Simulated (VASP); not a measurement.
Input of a VASP 6.6.1 run:

Contents of INCAR:

```
ALGO     = Normal         # electronic algorithm
EDIFF    = 1E-7           # SCF threshold, eV
ENCUT    = 520            # plane-wave cutoff, eV
GGA      = PE             # functional
ISIF     = 2              # what is computed and relaxed
ISMEAR   = 0              # smearing method
LASPH    = True           # aspherical terms in the spheres
LCHARG   = True           # write CHGCAR
LELF     = True           # ELF
LREAL    = False          # projectors in reciprocal space
LVHAR    = True         
LWAVE    = False          # write WAVECAR
NBANDS   = 34             # bands
NELM     = 80             # most SCF steps
PREC     = Accurate       # precision mode
SIGMA    = 0.1            # smearing width, eV
```

KPOINTS

```
k-points
0
Gamma
  4 4 6
```

POSCAR

```
Al4FeCo3
1.0
    5.7084663000      0.0000000000      0.0000000000
    0.0000000000      5.7084663000      0.0000000000
    0.0000000000      0.0000000000      2.8574821000
Al Fe Co
4 1 3
Direct
    0.7475010000      0.7475010000      0.0000000000
    0.7475010000      0.2524990000      0.0000000000
    0.2524990000      0.7475010000      0.0000000000
    0.2524990000      0.2524990000      0.0000000000
    0.5000000000      0.5000000000      0.5000000000
    0.5000000000      0.0000000000      0.5000000000
    0.0000000000      0.5000000000      0.5000000000
    0.0000000000      0.0000000000      0.5000000000
```

Potentials or basis: VASP PAW PBE potentials, release 64 (Al, Fe, Co).

The run is started by

```sh
$ cat potpaw_PBE.64/Al/POTCAR potpaw_PBE.64/Fe/POTCAR potpaw_PBE.64/Co/POTCAR > POTCAR
$ mpirun -np 1 vasp_std > vasp.out
```

**Question.** What does it give for the band gap on the k mesh?

**Answer.** Zero (an odd number of electrons rules out a gap without spin polarisation).

**Question.** What does it give for the largest force?

**Answer.** 0.017 eV/Å.

Forces on the atoms (eV/Å):
```
Al  -0.012 -0.012  0.000
Al  -0.012  0.012  0.000
Al   0.012 -0.012  0.000
Al   0.012  0.012  0.000
Fe   0.000  0.000  0.000
Co   0.000  0.000  0.000
Co   0.000  0.000  0.000
Co   0.000  0.000  0.000
```

Caveat: the k points lie up to 0.37 Å⁻¹ apart, too coarse for converged energies and pressures of a metal; the run has no spin polarisation. Spin polarisation is off, so any magnetic state and its effect on volume and gap are missing.

Time and hardware: the PBE single point behind this (8 atoms in its input) took 60 s of wall time on one MPI rank of AMD EPYC 9R45 (Zen 5). The host was shared, so the time is rough.
